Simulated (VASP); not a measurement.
# ZrS2 in VASP: single point with PBE+D3(BJ)

Aim: the single point of ZrS2 with PBE+D3(BJ).

Program: VASP 6.6.1. These are calculated values, not measurements. Logs are shortened: lines on timing, memory, paths and dates and some standing lists are left out, and cuts for length are marked.

## 1. The cell of the first run

The cell holds a slab with vacuum, 3 atoms: a = 3.657 Å, b = 3.657 Å, c = 23.803 Å, α = 90.00°, β = 90.00°, γ = 120.00°.

## 2. Single point, PBE+D3(BJ)

Contents of INCAR:

```
SYSTEM = ZrS2
PREC     = Accurate       ! precision mode
ENCUT    = 400            ! plane-wave cutoff, eV
EDIFF    = 1E-6           ! SCF threshold, eV
ISMEAR   = 1              ! smearing method
SIGMA    = 0.05           ! smearing width, eV
LREAL    = .FALSE.        ! projectors in reciprocal space
LASPH    = .TRUE.         ! aspherical terms in the spheres
NELM     = 120            ! most SCF steps
ALGO     = Normal         ! electronic algorithm
ISIF     = 2              ! what is computed and relaxed
LWAVE    = .FALSE.        ! write WAVECAR
LCHARG   = .FALSE.        ! write CHGCAR
LDIPOL   = .TRUE.       
IDIPOL   = 3            
DIPOL    = 0.5 0.5 0.250
GGA      = PE             ! functional
IVDW     = 12             ! dispersion correction
NBANDS   = 19             ! bands
GGA_COMPAT= .FALSE.      
NELMDL   = -8
```

Contents of KPOINTS:

```
regular mesh
0
G
  9 9 1
  0 0 0
```

Contents of POSCAR:

```
ZrS2
1.0
    3.6567777647      0.0000000000      0.0000000000
   -1.8283888824      3.1668624403      0.0000000000
    0.0000000000      0.0000000000     23.8031974048
Zr S
1 2
Direct
    0.0000000000      0.0000000000      0.2503299831
    0.3333333333      0.6666666667      0.3116097338
    0.6666666667      0.3333333333      0.1890502323
```

Potentials or basis: VASP PAW PBE potentials, release 64 (Zr_sv, S).

Started as:

```bash
$ cat potpaw_PBE.64/Zr_sv/POTCAR potpaw_PBE.64/S/POTCAR > POTCAR
$ mpirun -np 1 vasp_std > vasp.out
```

OUTCAR:

```text
SYSTEM = ZrS2
   PREC = Accurate
   ENCUT = 400
   EDIFF = 1E-6
   ISMEAR = 1
   LREAL = .FALSE.
   LASPH = .TRUE.
   NELM = 120
   ISIF = 2
   GGA = PE
   IVDW = 12
   NELMDL = -8
 IVDW          = 12

 ion  position               nearest neighbor table
   1  0.000  0.000  0.250-   2 2.57   2 2.57   2 2.57   3 2.57   3 2.57   3 2.57
   2  0.333  0.667  0.312-   1 2.57   1 2.57   1 2.57
   3  0.667  0.333  0.189-   1 2.57   1 2.57   1 2.57

  LATTYP: Found a hexagonal cell.
 ALAT       =     3.6567777647
 C/A-ratio  =     6.5093366172

  Lattice vectors:

 A1 = (   3.6567777647,   0.0000000000,   0.0000000000)
 A2 = (  -1.8283888824,   3.1668624403,   0.0000000000)
 A3 = (   0.0000000000,   0.0000000000,  23.8031974048)

Analysis of symmetry for initial positions (statically):
=====================================================================
 Subroutine PRICEL returns:
 Original cell was already a primitive cell.

 Routine SETGRP: Setting up the symmetry group for a
 hexagonal supercell.

 Subroutine GETGRP returns: Found 12 space group operations
 (whereof  6 operations were pure point group operations)
 out of a pool of 24 trial point group operations.

The static configuration has the point symmetry C_3v.
 The point group associated with its full space group is D_3d.

Analysis of symmetry for dynamics (positions and initial velocities):
=====================================================================
 Subroutine PRICEL returns:
 Original cell was already a primitive cell.

 Routine SETGRP: Setting up the symmetry group for a
 hexagonal supercell.

 Subroutine GETGRP returns: Found 12 space group operations
 (whereof  6 operations were pure point group operations)
 out of a pool of 24 trial point group operations.

The dynamic configuration has the point symmetry C_3v.
 The point group associated with its full space group is D_3d.

 Subroutine INISYM returns: Found 12 space group operations
 (whereof  6 operations are pure point group operations),
 and found     1 'primitive' translations

----------------------------------------------------------------------------------------

                                     Primitive cell

  volume of cell :     275.6532

  direct lattice vectors                    reciprocal lattice vectors
     3.656777765  0.000000000  0.000000000     0.273464800  0.157884976  0.000000000
    -1.828388882  3.166862440  0.000000000     0.000000000  0.315769952  0.000000000
[... 80 lines left out ...]
   ISIF   =      2    stress and relaxation
   ISYM   =      2    0-nonsym 1-usesym 2-fastsym
   POTIM  = 0.5000    time-step for ionic-motion
   TEBEG  =    0.0;   TEEND  =   0.0 temperature during run
   PSTRESS=    0.0 pullay stress
   NELECT =      24.0000    total number of electrons
   NUPDOWN=      -1.0000    fix difference up-down
   EMIN   =  10.00;   EMAX   =-10.00  energy-range for DOS
   EFERMI =   0.00;   METHOD = LEGACY
   ISMEAR =     1;   SIGMA  =   0.05  broadening in eV -4-tet -1-fermi 0-gaus
   EFERMI_NEDOS =   21; number of points for ismear=-14 and -15
   IALGO  =     38    algorithm
   IMIX   =      4    mixing-type and parameters
     AMIX     =   0.40;   BMIX     =  1.00
     AMIX_MAG =   1.60;   BMIX_MAG =  1.00
  volume/ion in A,a.u.               =      91.88       620.07
  Fermi-wavevector in a.u.,A,eV,Ry     =   0.725589  1.371165  7.163194  0.526480
  Thomas-Fermi vector in A             =   1.816349
   LORBIT       =      0    0 simple, 1 ext, 2 COOP (PROOUT), +10 PAW based schemes
   GGA     = PE    functional components
   LHFCALC =     F    Hartree Fock is set to
   AEXX    =    0.0000 exact exchange contribution
   IVDW    =    12    specifies the selected vdW correction
   LEPSILON=     F    determine dielectric tensor
   LRPA    =     F    only Hartree local field effects (RPA)
 non-spin polarized calculation
 Methfessel and Paxton  Order N= 1 SIGMA  =   0.05
  energy-cutoff  :      400.00
  volume of cell :      275.65
 maximum number of plane-waves:      5058
 NGX is ok and might be reduce to    24
   NGX = 11   NGY = 11   NGZ = 77

 dipolmoment           0.000000      0.000000     -0.000018 electrons x Angstroem

 number of electron      24.0000005 magnetization

 dipolmoment           0.000000      0.000000      0.000000 electrons x Angstroem

 Free energy of the ion-electron system (eV)
  ---------------------------------------------------
  ext. energy  EPLUGINS =         0.00000000
  ---------------------------------------------------
  free energy    TOTEN  =       -21.42881200 eV

  energy without entropy =      -21.42888357  energy(sigma->0) =      -21.42883585

 E-fermi :  -3.6649     XC(G=0):  -2.7813

 val. band max:       -3.7069672916   @ k =   0.0000   0.0000   0.0000
 cond. band min:      -2.5677565987   @ k =   0.4444   0.0000   0.0000
 fundamental gap:      1.1392106929
 Fermi energy:        -3.6648733155

 k-point     1 :       0.0000    0.0000    0.0000
  band No.  band energies     occupation
      1     -52.5777      2.00000
      2     -30.6410      2.00000
      3     -30.4842      2.00000
      4     -30.4842      2.00000
      5     -16.1175      2.00000
      6     -14.9775      2.00000
[... 241 lines left out ...]
      6     -14.9510      2.00000
[... 11 lines left out ...]
     18       4.9018      0.00000
     19       5.3845      0.00000

------------------------ aborting loop because EDIFF is reached ----------------------------------------

 vacuum level on the upper side and lower side of the slab       (xc-potential included)        -0.088        -0.087

 Edisp (eV)   -0.73346

 E8    (eV) :    -0.3327

  FORCE on cell =-STRESS in cart. coord.  units (eV):
  Direction    XX          YY          ZZ          XY          YZ          ZX
  --------------------------------------------------------------------------------------
  -------------------------------------------------------------------------------------
  Total      -0.25801    -0.25801    -0.14596     0.00000     0.00000     0.00000
  in kB      -1.49963    -1.49963    -0.84837     0.00000     0.00000     0.00000
  external pressure =       -1.28 kB  Pullay stress =        0.00 kB

 VOLUME and BASIS-vectors are now :
 -----------------------------------------------------------------------------
  energy-cutoff  :      400.00
  volume of cell :      275.65
      direct lattice vectors                 reciprocal lattice vectors
     3.656777765  0.000000000  0.000000000     0.273464800  0.157884976  0.000000000
    -1.828388882  3.166862440  0.000000000     0.000000000  0.315769952  0.000000000
     0.000000000  0.000000000 23.803197405     0.000000000  0.000000000  0.042011163

 POSITION                                       TOTAL-FORCE (eV/Angst)
 -----------------------------------------------------------------------------------
      0.00000      0.00000      5.95865         0.000000     -0.000000     -0.000000
     -0.00000      2.11124      7.41731        -0.000000      0.000000     -0.034154
      1.82839      1.05562      4.50000         0.000000     -0.000000      0.034154
 -----------------------------------------------------------------------------------
    total drift:                                0.000000     -0.000000      0.000013

  FREE ENERGIE OF THE ION-ELECTRON SYSTEM (eV)
  ---------------------------------------------------
  free  energy   TOTEN  =       -22.1622736193 eV

  energy  without entropy=      -22.1623451984  energy(sigma->0) =      -22.16229748

 vacuum level on the upper side and lower side of the slab         2.599         2.600
```

stdout:

```text
POSCAR found type information on POSCAR ZrS
 POSCAR found :  2 types and       3 ions
 scaLAPACK will be used
 LDA part: xc-table for (Slater+PW92), standard interpolation
 POSCAR, INCAR and KPOINTS ok, starting setup
 FFT: planning ... GRIDC
 FFT: planning ... GRID_SOFT
 FFT: planning ... GRID
 WAVECAR not read
 entering main loop
```

Run time: 71 s. Hardware: 1 thread of Intel Xeon Platinum 8259CL at 2.50GHz (Skylake/Cascade Lake), shared host; peak memory 0.3 GiB.

Results:

| Item | Value |
| --- | --- |
| Free energy | -22.1623 eV |
| Largest force | 0.034 eV/Å |
| Band gap on the k mesh | 1.14 eV, indirect (least direct gap 1.69 eV) |
| Dispersion energy per atom | -0.244 eV |

Forces in eV/Å, atoms in the order of the input:
```
Zr   0.000  0.000  0.000
S    0.000  0.000 -0.034
S    0.000  0.000  0.034
```

Levels at points of the mesh, in eV from the valence-band top:
```csv
k point,band 10,band 11,band 12,band 13,band 14,band 15
"(0.00, 0.00, 0.00)",-0.86,0.00,0.00,1.69,1.69,2.57
```
